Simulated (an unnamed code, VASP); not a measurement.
# Two plane-wave programs on SnSe2

```
Sn Se
1.0
     3.87167    0.00000    0.00000
    -1.93584    3.35297    0.00000
     0.00000    0.00000    7.11052
Sn Se
1 2
Direct
  0.00000 0.00000 0.00000
  0.66667 0.33333 0.77572
  0.33333 0.66667 0.22428
```

Change from the starting cell: strain along c alone, the other axes held, atoms relaxed: +2.0 %.

Alike in both runs: functional PBE; k mesh 12 × 12 × 4; occupations gaussian, width 0.02 eV; no spin polarisation.

The unnamed code relaxed the structure, and its values are those at the end. VASP's run is a single point on that final structure, the one shown.

|  | VASP | unnamed code |
| --- | --- | --- |
| version | VASP 6.6.1 | unnamed code |
| potentials or method | VASP PAW PBE potentials, release 64 (Sn_d, Se) | scalar-relativistic, plane waves, PAW |
| plane-wave cutoff (eV) | 520 | 420 |
| valence electrons in the cell | 26 | 46 |

```tsv
	VASP	unnamed code	unnamed code less VASP
gap on the k mesh at the Fermi level (eV)	0.71	0.71	+0.002
least direct gap on the mesh (eV)	1.07	1.07	+0.003
pressure (GPa)	0.0	0.0	-0.05
rms of the force components (eV/Å)	0.006	0.000	-0.0057
```

VASP's potentials hold 26 valence electrons a cell and the unnamed code's 46, so a difference there can come from the potentials and not from the codes. The unnamed code's warnings: stress scf threshold loose.

Run times:

|  | unnamed code | VASP |
| --- | --- | --- |
| wall time | 27 s | not given |
| run on | 1 thread | 1 core |
| processor | Intel Xeon Platinum 8488C (Sapphire Rapids) | Intel Xeon 8259CL |
| launch command | `dft run input.yaml --threads 1 --pin off --max-ram 2560MiB --backend cpu --events-out ev --progress --plain --runs-dir out` | `mpirun -np 1 vasp_std > vasp.out` |

Each run was timed once on a host shared with other jobs, which can slow it. The unnamed code's time covers its whole relaxation, of 4 steps. The unnamed code was a development build.
